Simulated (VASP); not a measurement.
A run of VASP 6.6.1 is set up as follows.

Contents of POSCAR:

```
SiO2
1.0
    7.1600000000      0.0000000000      0.0000000000
    0.0000000000      7.1600000000      0.0000000000
    0.0000000000      0.0000000000      7.1600000000
Si O
8 16
Direct
    0.2807081728      0.2807081728      0.2807081728
    0.2192918272      0.7192918272      0.7807081728
    0.7807081728      0.2192918272      0.7192918272
    0.7192918272      0.7807081728      0.2192918272
    1.0205836497      1.0205836497      1.0205836497
    0.4794163503     -0.0205836497      0.5205836497
    0.5205836497      0.4794163503     -0.0205836497
   -0.0205836497      0.5205836497      0.4794163503
    0.1505388218      0.1505388218      0.1505388218
    0.3494611782      0.8494611782      0.6505388218
    0.6505388218      0.3494611782      0.8494611782
    0.8494611782      0.6505388218      0.3494611782
    0.6398190416      0.6615812800      0.0434330203
    0.8601809584      0.3384187200      0.5434330203
    0.1398190416      0.8384187200      0.9565669797
    0.3601809584      0.1615812800      0.4565669797
    0.0434330203      0.6398190416      0.6615812800
    0.5434330203      0.8601809584      0.3384187200
    0.9565669797      0.1398190416      0.8384187200
    0.4565669797      0.3601809584      0.1615812800
    0.6615812800      0.0434330203      0.6398190416
    0.3384187200      0.5434330203      0.8601809584
    0.8384187200      0.9565669797      0.1398190416
    0.1615812800      0.4565669797      0.3601809584
```

Contents of INCAR.step1:

```
SYSTEM = SiO2
ALGO     = Normal         ! electronic algorithm
EDIFF    = 1E-4           ! SCF threshold, eV
ENCUT    = 520            ! plane-wave cutoff, eV
GGA      = PE             ! functional
ISMEAR   = -1             ! smearing method
LASPH    = .True.         ! aspherical terms in the spheres
LCHARG   = .False.        ! write CHGCAR
LREAL    = Auto         
LWAVE    = .True.         ! write WAVECAR
NBANDS   = 82             ! bands
NELM     = 100            ! most SCF steps
PREC     = Accurate       ! precision mode
SIGMA    = 0.02           ! smearing width, eV
```

The input INCAR.step2:

```
SYSTEM = SiO2
ALGO     = Normal         ! electronic algorithm
EDIFF    = 1E-8           ! SCF threshold, eV
ENCUT    = 520            ! plane-wave cutoff, eV
ISIF     = 2              ! what is computed and relaxed
ISMEAR   = -1             ! smearing method
ISTART   = 1            
LASPH    = .True.         ! aspherical terms in the spheres
LCHARG   = .False.        ! write CHGCAR
LEFG     = .True.       
LMIXTAU  = .True.       
LREAL    = Auto         
LWAVE    = .False.        ! write WAVECAR
METAGGA  = R2SCAN         ! meta-GGA
NBANDS   = 82             ! bands
NELM     = 100            ! most SCF steps
PREC     = Accurate       ! precision mode
SIGMA    = 0.02           ! smearing width, eV
```

File KPOINTS:

```
k-points
0
Gamma
  4 4 4
  0 0 0
```

Potentials or basis: VASP PAW PBE potentials, release 64 (Si, O).

Command:

```console
$ cat potpaw_PBE.64/Si/POTCAR potpaw_PBE.64/O/POTCAR > POTCAR
$ cp INCAR.step1 INCAR
$ mpirun -np 1 vasp_std > vasp.out
$ cp INCAR.step2 INCAR
$ mpirun -np 1 vasp_std > vasp.out
```

What does it give for the largest force?

0.255 eV/Å.

Predict the pressure.

-3.4 GPa.

Predict the band gap on the k mesh.

6.29 eV.

Electric field gradients, principal values (V/Å²):
| atom | least | middle | greatest (by size) |
| --- | --- | --- | --- |
| 1 Si | -1.950 | -1.950 | 3.900 |
| 2 Si | -1.950 | -1.950 | 3.900 |
| 3 Si | -1.950 | -1.950 | 3.900 |
| 4 Si | -1.950 | -1.950 | 3.900 |
| 5 Si | 0.805 | 0.805 | -1.610 |
| 6 Si | 0.805 | 0.805 | -1.610 |
| 7 Si | 0.805 | 0.805 | -1.610 |
| 8 Si | 0.805 | 0.805 | -1.610 |
| 9 O | -49.481 | -49.481 | 98.961 |
| 10 O | -49.481 | -49.481 | 98.961 |
| 11 O | -49.481 | -49.481 | 98.961 |
| 12 O | -49.481 | -49.481 | 98.961 |
| 13 O | -37.050 | -53.783 | 90.833 |
| 14 O | -37.050 | -53.783 | 90.833 |
| 15 O | -37.050 | -53.783 | 90.833 |
| 16 O | -37.050 | -53.783 | 90.833 |
| 17 O | -37.050 | -53.783 | 90.833 |
| 18 O | -37.050 | -53.783 | 90.833 |
| 19 O | -37.050 | -53.783 | 90.833 |
| 20 O | -37.050 | -53.783 | 90.833 |
| 21 O | -37.050 | -53.783 | 90.833 |
| 22 O | -37.050 | -53.783 | 90.833 |
| 23 O | -37.050 | -53.783 | 90.833 |
| 24 O | -37.050 | -53.783 | 90.833 |

Caveat: the cell stands under tension; without QUAD_EFG the Cq values of the log hold for a quadrupole moment of 1 mb, not for the nuclei; the PAW data sets were made with another functional, which shifts forces and pressure a little. A k mesh can miss the band edges.

The VASP run behind this (24 atoms in its input) took 41 min on one MPI rank of Intel Xeon 8259CL. The host was shared with other jobs.
